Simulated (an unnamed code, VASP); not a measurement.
## BP in VASP and in the unnamed code

INCAR

```
SYSTEM = BP
ALGO = Normal
EDIFF = 1E-6
ENCUT = 500
GGA = PS
GGA_COMPAT = .FALSE.
ISIF = 2
ISMEAR = 0
LASPH = .TRUE.
LCHARG = .FALSE.
LREAL = .FALSE.
LWAVE = .FALSE.
NBANDS = 11
NELM = 120
PREC = Accurate
SIGMA = 0.01
```

File KPOINTS:

```
k-points
0
G
  9 9 9
  0 0 0
```

POSCAR

```
BP
1.0
   -0.0182284825      2.2645074632      2.2645074632
    2.2645074632     -0.0182284825      2.2645074632
    2.2645074632      2.2645074632     -0.0182284825
B P
1 1
Direct
   -0.0003502408     -0.0003502408     -0.0003502408
    0.2503502408      0.2503502408      0.2503502408
```

Input for the unnamed code:

```yaml
crystal:
  lattice:
    - [-0.0182284889, 2.2645074648, 2.2645074648]
    - [2.2645074648, -0.0182284889, 2.2645074648]
    - [2.2645074648, 2.2645074648, -0.0182284889]
  atoms:
    - { symbol: B, position: [-0.0003502411, -0.0003502411, -0.0003502411] }
    - { symbol: P, position: [0.2503502411, 0.2503502411, 0.2503502411] }
basis:
  ecutwfc: 600.0
kpoints:
  mp_grid: { grid: [9, 9, 9] }
  band_path:
    path:
      - [0.0, 0.0, 0.0]
      - [0.0, 0.0, 0.0]
      - [0.0, 0.0, 0.0]
      - [0.0, 0.0, 0.0]
      - [0.0, 0.0, 0.0]
      - [0.0, 0.0, 0.0]
      - [0.0, 0.0, 0.0]
      - [0.0, 0.0, 0.0]
      - [0.0, 0.0, 0.0]
      - [0.0, 0.0, 0.0]
      - [0.0, 0.0, 0.0]
      - [0.0, 0.0, 0.0]
      - [0.0, 0.0, 0.0]
      - [0.0, 0.0, 0.0]
      - [0.0, 0.0, 0.0]
      - [0.0, 0.0, 0.0]
      - [0.0, 0.0, 0.0]
      - [0.0, 0.0, 0.0]
      - [0.0, 0.0, 0.0]
      - [0.0, 0.0, 0.0]
      - [0.0, 0.0, 0.0]
      - [0.0, 0.0, 0.0]
      - [0.0, 0.0, 0.0]
      - [0.0, 0.0, 0.0]
      - [0.0, 0.0, 0.0]
      - [0.0, 0.0, 0.0]
      - [0.3, 0.3, 0.0]
      - [0.3166666667, 0.3166666667, 0.0]
      - [0.3333333333, 0.3333333333, 0.0]
      - [0.35, 0.35, 0.0]
      - [0.3666666667, 0.3666666667, 0.0]
      - [0.3833333333, 0.3833333333, 0.0]
      - [0.4, 0.4, 0.0]
      - [0.4166666667, 0.4166666667, 0.0]
      - [0.4333333333, 0.4333333333, 0.0]
      - [0.45, 0.45, 0.0]
      - [0.4666666667, 0.4666666667, 0.0]
      - [0.4833333333, 0.4833333333, 0.0]
      - [0.5, 0.5, 0.0]
      - [0.0, 0.3, 0.3]
      - [0.0, 0.3166666667, 0.3166666667]
      - [0.0, 0.3333333333, 0.3333333333]
      - [0.0, 0.35, 0.35]
      - [0.0, 0.3666666667, 0.3666666667]
      - [0.0, 0.3833333333, 0.3833333333]
      - [0.0, 0.4, 0.4]
      - [0.0, 0.4166666667, 0.4166666667]
      - [0.0, 0.4333333333, 0.4333333333]
      - [0.0, 0.45, 0.45]
      - [0.0, 0.4666666667, 0.4666666667]
      - [0.0, 0.4833333333, 0.4833333333]
      - [0.0, 0.5, 0.5]
      - [0.5, 0.5, 0.5]
      - [0.5, 0.5, 0.5]
      - [0.5, 0.5, 0.5]
      - [0.5, 0.5, 0.5]
      - [0.5, 0.5, 0.5]
      - [0.5, 0.5, 0.5]
      - [0.5, 0.5, 0.5]
      - [0.5, 0.5, 0.5]
      - [0.5, 0.5, 0.5]
      - [0.5, 0.5, 0.5]
      - [0.5, 0.5, 0.5]
      - [0.5, 0.5, 0.5]
      - [0.5, 0.5, 0.5]
      - [0.0, 0.0, 0.5]
      - [0.0, 0.0, 0.5]
      - [0.0, 0.0, 0.5]
      - [0.0, 0.0, 0.5]
      - [0.0, 0.0, 0.5]
      - [0.0, 0.0, 0.5]
      - [0.0, 0.0, 0.5]
      - [0.0, 0.0, 0.5]
      - [0.0, 0.0, 0.5]
      - [0.0, 0.0, 0.5]
      - [0.0, 0.0, 0.5]
      - [0.0, 0.0, 0.5]
      - [0.0, 0.0, 0.5]
    npoints: 1
hamiltonian:
  xc: pbesol
  pseudopotentials: { kind: paw, paw: { folder: soft_1 } }
scf:
  occupations: { method: fixed }
  n_extra_bands: 5
output:
  eigenvalues: true
```

Alike in both runs: task single point; functional PBEsol; k mesh 9 × 9 × 9; no spin polarisation.

|  | VASP | unnamed code |
| --- | --- | --- |
| version | VASP 6.6.1 | unnamed code |
| potentials or method | VASP PAW PBE potentials, release 64 (B, P) | scalar-relativistic, plane waves, PAW |
| plane-wave cutoff (eV) | 500 | 600 |
| occupations | gaussian, width 0.01 eV | fixed |
| valence electrons in the cell | 8 | 8 |

|  | VASP | unnamed code | unnamed code less VASP |
| --- | --- | --- | --- |
| gap on the k mesh at the Fermi level (eV) | 1.08 | 1.08 | +0.004 |
| least direct gap on the mesh (eV) | 3.22 | 3.22 | +0.006 |

VASP's potentials were made for PBE, not for PBEsol, and the unnamed code warns of the same on its side.

Run times:

- unnamed code: 1 s of wall time on 4 threads of an AMD EPYC 7R13 (Zen 3), started by `dft run input.yaml --threads 4 --pin off --max-ram 10240MiB --backend cpu --events-out ev --progress --plain --runs-dir out`.

Each time is that of a single run on a shared host, so it is rough. A time includes anything else that the run computed. The unnamed code was a development build. These times show the scale of the cost.
